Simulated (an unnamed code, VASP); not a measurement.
**Cu: VASP beside the unnamed code**

The input INCAR:

```
SYSTEM = Cu
ALGO = Normal
EDIFF = 1E-6
ENCUT = 820
GGA = CA
GGA_COMPAT = .False.
ISIF = 2
ISMEAR = 0
LASPH = .True.
LCHARG = .False.
LREAL = .False.
LWAVE = .False.
NBANDS = 16
NELM = 120
PREC = Accurate
SIGMA = 0.15
```

The input KPOINTS:

```
k-points
0
Gamma
  24 24 24
  0 0 0
```

File POSCAR:

```
Cu
1.0
   -1.4612021587      1.4612021587      1.2541498128
    1.4612021587     -1.4612021587      1.2541498128
    1.4612021587      1.4612021587     -1.2541498128
Cu
1
Direct
    0.0000000000      0.0000000000      0.0000000000
```

Input for the unnamed code:

```yaml
crystal:
  lattice:
    - [-1.4612021587, 1.4612021587, 1.2541498128]
    - [1.4612021587, -1.4612021587, 1.2541498128]
    - [1.4612021587, 1.4612021587, -1.2541498128]
  atoms:
    - { symbol: Cu, position: [0.0, 0.0, 0.0] }
basis:
  ecutwfc: 520.0
kpoints:
  mp_grid: { grid: [24, 24, 24] }
hamiltonian:
  xc: lda
  pseudopotentials: { kind: paw, paw: { folder: soft_1 } }
scf:
  occupations: { method: gaussian, width: 0.15 }
output:
  forces: true
  stress: true
  eigenvalues: true
```

Alike in both runs: task single point; functional LDA; k mesh 24 × 24 × 24; occupations gaussian, width 0.15 eV; no spin polarisation.

|  | VASP | unnamed code |
| --- | --- | --- |
| version | VASP 6.6.1 | unnamed code |
| potentials or method | VASP PAW LDA potentials, release 64 (Cu_sv_GW) | scalar-relativistic, plane waves, PAW |
| plane-wave cutoff (eV) | 820 | 520 |
| valence electrons in the cell | 19 | 19 |

The unnamed code gave:

| Quantity | Value |
| --- | --- |
| gap on the k mesh at the Fermi level (eV) | none |
| pressure (GPa) | 4.7 |
| traceless stress, the component that is largest in VASP (GPa) | 3.43 |

Task: What did VASP give for the same quantities?

Result: gap on the k mesh at the Fermi level (eV): none; pressure (GPa): 4.1; traceless stress, the component that is largest in VASP (GPa): 3.49.

The unnamed code warns that its potentials were made for another functional, while VASP's fit it. LDA's correlation is that of Perdew and Zunger in VASP and of Perdew and Wang (1992) in the unnamed code. A gap of «none» marks a metal or a gap that the smearing closes.

Cost of the runs:

- unnamed code: 4.2 s of wall time on 1 thread of an AMD EPYC 9R45 (Zen 5), started by `dft run input.yaml --threads 1 --pin off --max-ram 2048MiB --backend cpu --events-out ev --progress --plain --runs-dir out`.

Each time is that of a single run on a host shared with other jobs, which can slow it. A run may also have computed things that aren't shown. The unnamed code was a development build.
